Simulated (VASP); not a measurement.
A run of VASP 6.6.1 is set up as follows.

File INCAR:

```
SYSTEM = Al2Cu
ALGO = Fast
EDIFF = 1E-6
ENCUT = 520
GGA = PE
ISIF = 2
ISMEAR = 0
LASPH = .True.
LCHARG = .False.
LREAL = .False.
LWAVE = .False.
NBANDS = 26
NELM = 100
PREC = Accurate
SIGMA = 0.15
```

KPOINTS

```
k-points
0
Gamma
  10 10 10
  0 0 0
```

The input POSCAR:

```
Al2Cu
1.0
   -3.1472000000      3.1472000000      2.3924500000
    3.1472000000     -3.1472000000      2.3924500000
    3.1472000000      3.1472000000     -2.3924500000
Al Cu
4 2
Direct
    0.1587211657      0.6587211657      0.8174423314
    0.6587211657      0.8412788343      0.5000000000
    0.8412788343      0.3412788343      0.1825576686
    0.3412788343      0.1587211657      0.5000000000
    0.7500000000      0.7500000000      0.0000000000
    0.2500000000      0.2500000000      0.0000000000
```

Potentials or basis: VASP PAW PBE potentials, release 64 (Al, Cu).

Launch:

```bash
$ cat potpaw_PBE.64/Al/POTCAR potpaw_PBE.64/Cu/POTCAR > POTCAR
$ mpirun -np 1 vasp_std > vasp.out
```

Question: Predict the pressure.

Answer: -4.7 GPa.

Question: What does it give for the band gap on the k mesh?

Answer: Zero (bands 17 and 18 overlap by 4.59 eV).

Stress tensor (GPa, compression positive):
```
-7.19  0.00  0.00
 0.00 -7.19  0.00
 0.00  0.00  0.24
```

Caveat: the stress differs along the axes, from -7 to 0 GPa.

The PBE single point behind this (6 atoms in its input) took 8.1 min of wall time on one MPI rank of AMD EPYC 7R43 (Zen 3). The host was shared, so the time is rough.
